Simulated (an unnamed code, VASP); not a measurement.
CdGeAs2 in VASP and in the unnamed code

The input INCAR:

```
PREC     = Accurate       # precision mode
ENCUT    = 520            # plane-wave cutoff, eV
EDIFF    = 1E-7           # SCF threshold, eV
ISMEAR   = 0              # smearing method
SIGMA    = 0.1            # smearing width, eV
LREAL    = F              # projectors in reciprocal space
LASPH    = T              # aspherical terms in the spheres
NELM     = 80             # most SCF steps
ALGO     = Normal         # electronic algorithm
ISIF     = 2              # what is computed and relaxed
LWAVE    = F              # write WAVECAR
LCHARG   = F              # write CHGCAR
GGA      = PE             # functional
NBANDS   = 46             # bands
```

File KPOINTS:

```
regular mesh
0
Gamma
  4 4 4
```

Contents of POSCAR:

```
CdGeAs2
1.0
   -2.9888745628      2.9888745628      5.6642966801
    2.9888745628     -2.9888745628      5.6642966801
    2.9888745628      2.9888745628     -5.6642966801
Cd Ge As
2 2 4
Direct
    0.2500000000      0.7500000000      0.5000000000
    0.5000000000      0.5000000000      0.0000000000
    0.0000000000      0.0000000000      0.0000000000
    0.7500000000      0.2500000000      0.5000000000
    0.8750000000      0.3462175700      0.9712175700
    0.6537824300      0.6250000000      0.5287824300
    0.3750000000      0.9037824300      0.0287824300
    0.0962175700      0.1250000000      0.4712175700
```

Input for the unnamed code:

```yaml
crystal:
  lattice:
    - [-2.9888745628, 2.9888745628, 5.6642966801]
    - [2.9888745628, -2.9888745628, 5.6642966801]
    - [2.9888745628, 2.9888745628, -5.6642966801]
  atoms:
    - { symbol: Cd, position: [0.25, 0.75, 0.5] }
    - { symbol: Cd, position: [0.5, 0.5, 0.0] }
    - { symbol: Ge, position: [0.0, 0.0, 0.0] }
    - { symbol: Ge, position: [0.75, 0.25, 0.5] }
    - { symbol: As, position: [0.875, 0.34621757, 0.97121757] }
    - { symbol: As, position: [0.65378243, 0.625, 0.52878243] }
    - { symbol: As, position: [0.375, 0.90378243, 0.02878243] }
    - { symbol: As, position: [0.09621757, 0.125, 0.47121757] }
basis:
  ecutwfc: 420
kpoints:
  mp_grid: { grid: [4, 4, 4] }
hamiltonian:
  xc: pbe
scf:
  occupations: { method: gaussian, width: 0.1 }
output:
  forces: true
  stress: true
  eigenvalues: true
```

Alike in both runs: task single point; functional PBE; k mesh 4 × 4 × 4; occupations gaussian, width 0.1 eV; no spin polarisation.

```csv
,VASP,unnamed code
version,VASP 6.6.1,unnamed code
potentials or method,"VASP PAW PBE potentials, release 64 (Cd, Ge_d, As)","scalar-relativistic, plane waves, PAW"
plane-wave cutoff (eV),520,420
valence electrons in the cell,72,128
```

The unnamed code gave:

```
gap on the k mesh at the Fermi level (eV)                     : 0.21
least direct gap on the mesh (eV)                             : 0.21
pressure (GPa)                                                : 2.2
traceless stress, the component that is largest in VASP (GPa) : -0.11
rms of the force components (eV/Å)                            : 0.057
```

Task: Which values does VASP return?

Result: gap on the k mesh at the Fermi level (eV): 0.21; least direct gap on the mesh (eV): 0.21; pressure (GPa): 2.4; traceless stress, the component that is largest in VASP (GPa): -0.11; rms of the force components (eV/Å): 0.054.

Atom by atom the forces differ by 0.004 eV/Å (rms over components). VASP's potentials hold 72 valence electrons a cell and the unnamed code's 128, so a difference there can come from the potentials and not from the codes.

Cost of the runs:

- unnamed code: 3.7 s of wall time on 4 threads of an Intel Xeon at 2.7 GHz, started by `dft run input.yaml --threads 4 --pin off --max-ram 10240MiB --backend cpu --events-out ev --progress --plain --runs-dir out`.

Each run was timed once on a shared host, so it is rough. A time includes anything else that the run computed. The unnamed code was a development build.
